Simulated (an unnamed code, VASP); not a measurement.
## Zn: VASP beside the unnamed code

INCAR

```
PREC = Accurate ; ENCUT = 520
EDIFF = 1E-6 ; ISMEAR = 0
SIGMA = 0.15 ; LREAL = F
LASPH = T ; NELM = 100
ALGO = Normal ; ISIF = 2
LWAVE = F ; LCHARG = F
NBANDS = 12
```

The input KPOINTS:

```
Automatic mesh
0
Gamma
  30 30 30
```

Contents of POSCAR:

```
Zn
1.0
   -0.7967607617      1.5935215234      1.5935215234
    1.5935215234     -0.7967607617      1.5935215234
    1.5935215234      1.5935215234     -0.7967607617
Zn
1
Direct
    0.0000000000      0.0000000000      0.0000000000
```

Input for the unnamed code:

```yaml
crystal:
  lattice:
    - [-0.7967607617, 1.5935215234, 1.5935215234]
    - [1.5935215234, -0.7967607617, 1.5935215234]
    - [1.5935215234, 1.5935215234, -0.7967607617]
  atoms:
    - { symbol: Zn, position: [0.0, 0.0, 0.0] }
basis:
  ecutwfc: 420
kpoints:
  mp_grid: { grid: [30, 30, 30] }
hamiltonian:
  xc: lda
scf:
  occupations: { method: gaussian, width: 0.15 }
output:
  forces: true
  stress: true
  eigenvalues: true
```

Alike in both runs: task single point; functional LDA; k mesh 30 × 30 × 30; occupations gaussian, width 0.15 eV; no spin polarisation.

|  | VASP | unnamed code |
| --- | --- | --- |
| version | VASP 6.6.1 | unnamed code |
| potentials or method | VASP PAW LDA potentials, release 64 (Zn) | scalar-relativistic, plane waves, PAW |
| plane-wave cutoff (eV) | 520 | 420 |
| valence electrons in the cell | 12 | 12 |

|  | VASP | unnamed code | unnamed code less VASP |
| --- | --- | --- | --- |
| gap on the k mesh at the Fermi level (eV) | none | none | - |
| pressure (GPa) | 18.3 | 17.3 | -1.08 |

LDA's correlation is that of Perdew and Zunger in VASP and of Perdew and Wang (1992) in the unnamed code. A gap of «none» marks a metal or a gap that the smearing closes.
